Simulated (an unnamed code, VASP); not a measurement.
## YH2W: VASP beside the unnamed code

POSCAR

```
YH2W
1.0
    1.6404273090      0.9471011484      5.7725392279
   -1.6404273090      0.9471011484      5.7725392279
    0.0000000000     -1.8942022970      5.7725392279
Y H W
1 2 1
Direct
    0.0000000000      0.0000000000      0.0000000000
    0.2220000000      0.2220000000      0.2220000000
    0.7780000000      0.7780000000      0.7780000000
    0.5000000000      0.5000000000      0.5000000000
```

INCAR.step1

```
ALGO = Normal ; EDIFF = 1E-4
ENCUT = 520 ; GGA = PE
ISMEAR = 0 ; LASPH = T
LCHARG = F ; LREAL = F
LWAVE = T ; NBANDS = 22
NELM = 100 ; PREC = Accurate
SIGMA = 0.1
```

The input INCAR.step2:

```
ALGO = Normal ; EDIFF = 1E-6
ENCUT = 520 ; ISIF = 2
ISMEAR = 0 ; ISTART = 1
LASPH = T ; LCHARG = F
LMIXTAU = T ; LREAL = F
LWAVE = F ; METAGGA = R2SCAN
NBANDS = 22 ; NELM = 100
PREC = Accurate ; SIGMA = 0.1
```

Contents of KPOINTS:

```
k-points
0
Gamma
  6 6 6
```

Input for the unnamed code:

```yaml
crystal:
  lattice:
    - [1.640427309, 0.9471011484, 5.7725392279]
    - [-1.640427309, 0.9471011484, 5.7725392279]
    - [0.0, -1.894202297, 5.7725392279]
  atoms:
    - { symbol: "Y", position: [0.0, 0.0, 0.0] }
    - { symbol: H, position: [0.222, 0.222, 0.222] }
    - { symbol: H, position: [0.778, 0.778, 0.778] }
    - { symbol: W, position: [0.5, 0.5, 0.5] }
basis:
  ecutwfc: 500
kpoints:
  mp_grid: { grid: [6, 6, 6] }
hamiltonian:
  xc: r2scan
scf:
  occupations: { method: gaussian, width: 0.1 }
  lower_state_search: "off"
output:
  forces: true
  stress: true
  eigenvalues: true
```

Alike in both runs: task single point; functional r2SCAN; k mesh 6 × 6 × 6; occupations gaussian, width 0.1 eV; no spin polarisation.

```csv
,VASP,unnamed code
version,VASP 6.6.1,unnamed code
potentials or method,"VASP PAW PBE potentials, release 64 (Y_sv, H, W_sv)","scalar-relativistic, plane waves, PAW"
plane-wave cutoff (eV),520,500
valence electrons in the cell,27,27
```

The unnamed code gave:

- gap on the k mesh at the Fermi level (eV): none
- pressure (GPa): -16.6
- traceless stress, the component that is largest in VASP (GPa): -1.95
- rms of the force components (eV/Å): 0.160

Task: What did VASP give for the same quantities?

Result: gap on the k mesh at the Fermi level (eV): none; pressure (GPa): -16.5; traceless stress, the component that is largest in VASP (GPa): -2.10; rms of the force components (eV/Å): 0.156.

VASP's potentials were made for PBE, not for r2SCAN. Atom by atom the forces differ by 0.005 eV/Å (rms over components). A gap of «none» marks a metal or a gap that the smearing closes.

The k mesh is coarse, so the values compare programs but aren't converged. Neither program's run includes spin-orbit coupling.

How long it took:

- unnamed code: 6.2 s of wall time on 1 thread of an Arm Neoverse V2, started by `dft run input.yaml --threads 1 --pin off --max-ram 2560MiB --backend cpu --events-out ev --progress --plain --runs-dir out`.

Each time is that of a single run on a shared host, so it is rough. A time includes anything else that the run computed. The unnamed code was a development build.
